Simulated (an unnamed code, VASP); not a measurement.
One calculation of CO2, two programs

```xyz
6
Lattice="-1.9416 1.9416 2.9311 1.9416 -1.9416 2.9311 1.9416 1.9416 -2.9311" Properties=species:S:1:pos:R:3 pbc="T T T"
C     0.0000    0.0000    0.0000
C     0.0000    1.9416    1.4655
O     0.6382    0.9708    0.7328
O    -0.9708    1.3034    2.1983
O     1.3034    0.9708    3.6638
O     2.9124    0.6382   -0.7328
```

Alike in both runs: task single point; functional PBE; k mesh 8 × 8 × 8; no spin polarisation.

```csv
,VASP,unnamed code
version,VASP 6.6.1,unnamed code
potentials or method,"VASP PAW PBE potentials, release 64 (C, O)","plane waves, PAW"
plane-wave cutoff (eV),520,420
occupations,"gaussian, width 0.01 eV",fixed
valence electrons in the cell,32,32
```

VASP gave:

| Item | Value |
| --- | --- |
| gap on the k mesh at the Fermi level (eV) | 7.87 |
| pressure (GPa) | 19.8 |
| traceless stress, the component that is largest in VASP (GPa) | -1.22 |
| rms of the force components (eV/Å) | 0.474 |

**Question.** Which values does the unnamed code return?

**Answer.** gap on the k mesh at the Fermi level (eV): 7.95; pressure (GPa): 18.3; traceless stress, the component that is largest in VASP (GPa): -1.05; rms of the force components (eV/Å): 0.438.

Atom by atom the forces differ by 0.036 eV/Å (rms over components).

Cost of the runs:

|  | VASP | unnamed code |
| --- | --- | --- |
| wall time | not given | 1.1 s |
| run on | 1 core | 2 threads |
| processor | Intel Xeon 6975P-C (Granite Rapids) | Intel Xeon 6975P-C (Granite Rapids) |
| launch command | `mpirun -np 1 vasp_std > vasp.out` | `dft run input.yaml --threads 2 --pin off --max-ram 3686MiB --backend cpu --events-out ev --progress --plain --runs-dir out` |

Each run was timed once on a host shared with other jobs, which can slow it. A time includes anything else that the run computed. The unnamed code was a development build. These times show the scale of the cost.
